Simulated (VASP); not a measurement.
Wanted: the native input for a VASP 6.6.1 run.

- Task: single point
- Functional: PBE
- Potentials or basis: VASP PAW PBE potentials, release 64 (Sr_sv, B)
- Cutoff: 500 eV
- k mesh: 4 × 4 × 6
- Occupations: gaussian, width 0.1 eV
- Spin: no spin polarisation
- Dipole correction: no
- Further INCAR settings: ALGO = Normal; EDIFF = 1e-06; NBANDS = 21

The structure of SrB lies in POSCAR:

```
SrB
1.0
    2.2836062500     -5.4569468700      0.0000000000
    2.2836062500      5.4569468700      0.0000000000
    0.0000000000      0.0000000000      3.7348175700
Sr B
2 2
Direct
    0.1401072600      0.8598927400      0.2500000000
    0.8598927400      0.1401072600      0.7500000000
    0.4428572700      0.5571427300      0.2500000000
    0.5571427300      0.4428572700      0.7500000000
```

The cell was generated, and may not be a known phase.

One way to write it, as run:

INCAR

```
PREC = Accurate
ENCUT = 500
EDIFF = 1E-6
ISMEAR = 0
SIGMA = 0.1
LREAL = False
LASPH = True
NELM = 120
ALGO = Normal
ISIF = 2
LWAVE = False
LCHARG = True
GGA = PE
LELF = True
LVHAR = True
NBANDS = 21
GGA_COMPAT = False
```

KPOINTS

```
regular mesh
0
Gamma
  4 4 6
```

Potentials or basis: VASP PAW PBE potentials, release 64 (Sr_sv, B).

Command:

```console
$ cat potpaw_PBE.64/Sr_sv/POTCAR potpaw_PBE.64/B/POTCAR > POTCAR
$ mpirun -np 1 vasp_std > vasp.out
```

It gave:

```yaml
Pressure: -5.2 GPa
Largest_force: 2.152 eV/Å
Band_gap_on_the_k_mesh: zero (bands 13 and 14 overlap by 0.62 eV)
```

Caveat: the k points lie up to 0.37 Å⁻¹ apart, too coarse for converged energies and pressures of a metal; forces of over 1 eV/Å act on the atoms, so gaps and moduli don't describe the material at rest.

Wall time 62 s on 1 thread of Intel Xeon 8481C (shared host), peak memory 0.26 GiB.
